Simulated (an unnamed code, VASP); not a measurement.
**SbPt: VASP beside the unnamed code**

```
Sb Pt
1.0
     4.18204    0.00000    0.00000
    -2.09102    3.62175    0.00000
     0.00000    0.00000    5.51936
Sb Pt
2 2
Direct
  0.33333 0.66667 0.25000
  0.66667 0.33333 0.75000
  0.00000 0.00000 0.00000
  0.00000 0.00000 0.50000
```

Alike in both runs: functional r2SCAN; k mesh 12 × 12 × 8; occupations gaussian, width 0.1 eV; no spin polarisation.

The unnamed code relaxed the structure, and its values are those at the end. VASP's run is a single point on that final structure, the one shown.

```csv
,VASP,unnamed code
version,VASP 6.6.1,unnamed code
potentials or method,"VASP PAW PBE potentials, release 64 (Sb, Pt)","scalar-relativistic, plane waves, PAW"
plane-wave cutoff (eV),520,500
valence electrons in the cell,30,66
```

The unnamed code gave:

```
gap on the k mesh at the Fermi level (eV) : none
pressure (GPa)                            : 0.0
```

Q: What did VASP give for the same quantities?

A: gap on the k mesh at the Fermi level (eV): none; pressure (GPa): -0.1.

VASP's potentials were made for PBE, not for r2SCAN. A gap of «none» marks a metal or a gap that the smearing closes. The functional is the same, so the differences come from potentials, cutoffs and numerics. VASP's potentials hold 30 valence electrons a cell and the unnamed code's 66, so a difference there can come from the potentials and not from the codes.

Neither program's run includes spin-orbit coupling.

How long it took:

- unnamed code: 160 s of wall time on 1 thread of an Arm Neoverse V2, started by `dft run input.yaml --threads 1 --pin off --max-ram 2560MiB --backend cpu --events-out ev --progress --plain --runs-dir out`.

Each time is that of a single run on a shared host, so it is rough. The unnamed code's time covers its whole relaxation, of 5 steps. The unnamed code was a development build.
